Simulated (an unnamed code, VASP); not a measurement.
Two plane-wave programs on Ge

The input INCAR:

```
SYSTEM = Ge
PREC     = Accurate       ! precision mode
ENCUT    = 520            ! plane-wave cutoff, eV
EDIFF    = 1E-7           ! SCF threshold, eV
ISMEAR   = 0              ! smearing method
SIGMA    = 0.1            ! smearing width, eV
LREAL    = .FALSE.        ! projectors in reciprocal space
LASPH    = .TRUE.         ! aspherical terms in the spheres
NELM     = 80             ! most SCF steps
ALGO     = Normal         ! electronic algorithm
ISIF     = 2              ! what is computed and relaxed
LWAVE    = .FALSE.        ! write WAVECAR
LCHARG   = .FALSE.        ! write CHGCAR
LDIPOL   = .TRUE.       
IDIPOL   = 3            
DIPOL    = 0.5 0.5 0.500
NBANDS   = 21             ! bands
```

KPOINTS

```
regular mesh
0
G
  12 12 1
  0 0 0
```

Contents of POSCAR:

```
Ge
1.0
    4.1490000000      0.0000000000      0.0000000000
   -2.0745000000      3.5931394003      0.0000000000
    0.0000000000      0.0000000000     28.0000000000
Ge
2
Direct
    0.3333333333      0.6666666667      0.5153035714
    0.6666666667      0.3333333333      0.4846964286
```

Input for the unnamed code:

```yaml
crystal:
  lattice:
    - [4.149, 0.0, 0.0]
    - [-2.0745, 3.5931394003, 0.0]
    - [0.0, 0.0, 28.0]
  atoms:
    - { symbol: Ge, position: [0.3333333333, 0.6666666667, 0.5153035714] }
    - { symbol: Ge, position: [0.6666666667, 0.3333333333, 0.4846964286] }
  periodic: [true, true, false]
basis:
  ecutwfc: 420
kpoints:
  mp_grid: { grid: [12, 12, 1] }
hamiltonian:
  xc: lda
  pseudopotentials: { kind: paw, paw: { folder: soft_1 } }
scf:
  occupations: { method: gaussian, width: 0.1 }
output:
  forces: true
  stress: true
  eigenvalues: true
```

Alike in both runs: task single point; functional LDA; k mesh 12 × 12 × 1; occupations gaussian, width 0.1 eV; no spin polarisation.

|  | VASP | unnamed code |
| --- | --- | --- |
| version | VASP 6.6.1 | unnamed code |
| potentials or method | VASP PAW LDA potentials, release 64 (Ge_d), cutoff 520 eV | scalar-relativistic, plane waves, PAW |
| valence electrons in the cell | 28 | 28 |

VASP gave:

| Item | Value |
| --- | --- |
| gap on the k mesh at the Fermi level (eV) | none |
| rms of the force components (eV/Å) | 0.647 |

Question: Which values does the unnamed code return?

Answer: gap on the k mesh at the Fermi level (eV): none; rms of the force components (eV/Å): 0.653.

LDA's correlation is that of Perdew and Zunger in VASP and of Perdew and Wang (1992) in the unnamed code. Atom by atom the forces differ by 0.005 eV/Å (rms over components). A gap of «none» marks a metal or a gap that the smearing closes.

Cost of the runs:

|  | unnamed code | VASP |
| --- | --- | --- |
| wall time | 7 s | not given |
| run on | 1 thread | 1 core |
| processor | Arm Neoverse V2 | Intel Xeon 6975P-C |
| launch command | `dft run input.yaml --threads 1 --pin off --max-ram 3072MiB --backend cpu --events-out ev --progress --plain --runs-dir out` | `mpirun -np 1 vasp_std > vasp.out` |

Each run was timed once on a host shared with other jobs, which can slow it. A time includes anything else that the run computed. The unnamed code was a development build.
